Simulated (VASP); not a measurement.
Wanted: the native input for a VASP 6.6.1 run.

```
Task                   : single point
Functional             : r2SCAN
Potentials or basis    : VASP PAW PBE potentials, release 64 (Ra_sv, S)
Cutoff                 : 550 eV
k mesh                 : 6 × 6 × 6
Occupations            : gaussian, width 0.05 eV
Spin                   : no spin polarisation
Dipole correction      : no
Further INCAR settings : ALGO = Normal; EDIFF = 1e-06; NBANDS = 15
```

Crystal: RaS.

```
Ra S
1.0
     3.88748    0.00000    0.00000
     0.00000    3.88748    0.00000
     0.00000    0.00000    3.88748
Ra S
1 1
Direct
  0.00000 0.00000 0.00000
  0.50000 0.50000 0.50000
```

The input as run:

POSCAR

```
RaS
1.0
    3.8874801232      0.0000000000      0.0000000000
    0.0000000000      3.8874801232      0.0000000000
    0.0000000000      0.0000000000      3.8874801232
Ra S
1 1
Direct
    0.0000000000      0.0000000000      0.0000000000
    0.5000000000      0.5000000000      0.5000000000
```

INCAR.step1

```
SYSTEM = RaS
PREC = Accurate ; ENCUT = 550
ISMEAR = 0 ; SIGMA = 0.05
LREAL = .False. ; LASPH = .True.
NELM = 120 ; NBANDS = 15
GGA = PE ; ALGO = Normal
EDIFF = 1E-5 ; LWAVE = .True.
LCHARG = .False. ; GGA_COMPAT = .False.
```

INCAR.step2

```
SYSTEM = RaS
PREC = Accurate ; ENCUT = 550
EDIFF = 1E-6 ; ISMEAR = 0
SIGMA = 0.05 ; LREAL = .False.
LASPH = .True. ; NELM = 120
ALGO = Normal ; ISIF = 2
LWAVE = .False. ; LCHARG = .True.
METAGGA = R2SCAN ; LMIXTAU = .True.
LELF = .True. ; LVHAR = .True.
NBANDS = 15 ; ISTART = 1
GGA_COMPAT = .False.
```

KPOINTS

```
regular mesh
0
Gamma
  6 6 6
  0 0 0
```

Potentials or basis: VASP PAW PBE potentials, release 64 (Ra_sv, S).

Run with:

```console
$ cat potpaw_PBE.64/Ra_sv/POTCAR potpaw_PBE.64/S/POTCAR > POTCAR
$ cp INCAR.step1 INCAR
$ mpirun -np 1 vasp_std > vasp.out
$ cp INCAR.step2 INCAR
$ mpirun -np 1 vasp_std > vasp.out
```

It gave:

| Item | Value |
| --- | --- |
| Pressure | 2.0 GPa |
| Band gap on the k mesh | 2.25 eV |

Caveat: the PAW data sets were made with another functional, which shifts forces and pressure a little; spin-orbit coupling is left out, which moves the levels of the heavy elements.

It took 45 s on 1 thread of Intel(R) Xeon(R) Platinum 8488C (Sapphire Rapids) (shared host), peak memory 0.18 GiB.
